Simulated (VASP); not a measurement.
Crystal: Dy3GaS2.

```
Dy Ga S
1.0
     4.54605    0.00000    0.00000
    -2.27303    3.93700    0.00000
     0.00000    0.00000    9.33230
Dy Ga S
3 1 2
Direct
  0.33333 0.66667 0.34272
  0.66667 0.33333 0.65728
  0.00000 0.00000 0.00000
  0.00000 0.00000 0.50000
  0.00000 0.00000 0.73845
  0.00000 0.00000 0.26155
```

The cell was generated, and may not be a known phase.

* Program: VASP 6.6.1
* Task: relaxation of cell and atoms
* Functional: PBE
* Potentials or basis: VASP PAW PBE potentials, release 64 (Dy_3, Ga_d, S), 4f in core
* Cutoff: 500 eV
* k mesh: 4 × 4 × 2
* Occupations: gaussian, width 0.2 eV
* Spin: no spin polarisation

At the start: pressure 5.3 GPa; volume 27.84 Å³/atom.

Where does the relaxation end?

Over 10 steps the energy falls by 301.3 meV/atom and the volume is 28.69 Å³/atom (+3.0 %); space group P-3m1 (No. 164, to 0.1 Å) before and after.

Step by step:
```csv
step,energy change (eV),largest force (eV/Å),pressure (GPa),volume (Å³)
1,0.0000,1.5285,5.28,167.03
2,-1.4271,0.7707,-3.97,188.08
3,-1.4676,0.9367,-2.91,184.24
4,-1.7284,0.5757,-0.06,172.54
5,-1.7441,0.5051,0.98,169.09
6,-1.7937,0.2796,0.19,171.08
7,-1.7992,0.1782,-0.14,172.00
8,-1.8039,0.1126,0.08,171.48
9,-1.8058,0.0952,0.33,170.91
10,-1.8080,0.0299,-0.04,172.11
```

Final structure:
```
Dy Ga S
1.0
     4.29552    0.00000    0.00000
    -2.14776    3.72003    0.00000
     0.00000    0.00000   10.77102
Dy Ga S
3 1 2
Direct
  0.33333 0.66667 0.35569
  0.66667 0.33333 0.64431
  0.00000 0.00000 0.00000
  0.00000 0.00000 0.50000
  0.00000 0.00000 0.75447
  0.00000 0.00000 0.24553
```

Caveat: the k points lie up to 0.42 Å⁻¹ apart in the final cell; a cell axis changed by over 15 % at a fixed basis, so the end point is rough; the run has no spin polarisation.

The PBE cell relaxation behind this (6 atoms in its input) took 6.5 min of wall time on one MPI rank of Intel Xeon Platinum 8488C (Sapphire Rapids). The command was `mpirun -np 1 vasp_std > vasp.out`. The host was shared with other jobs.
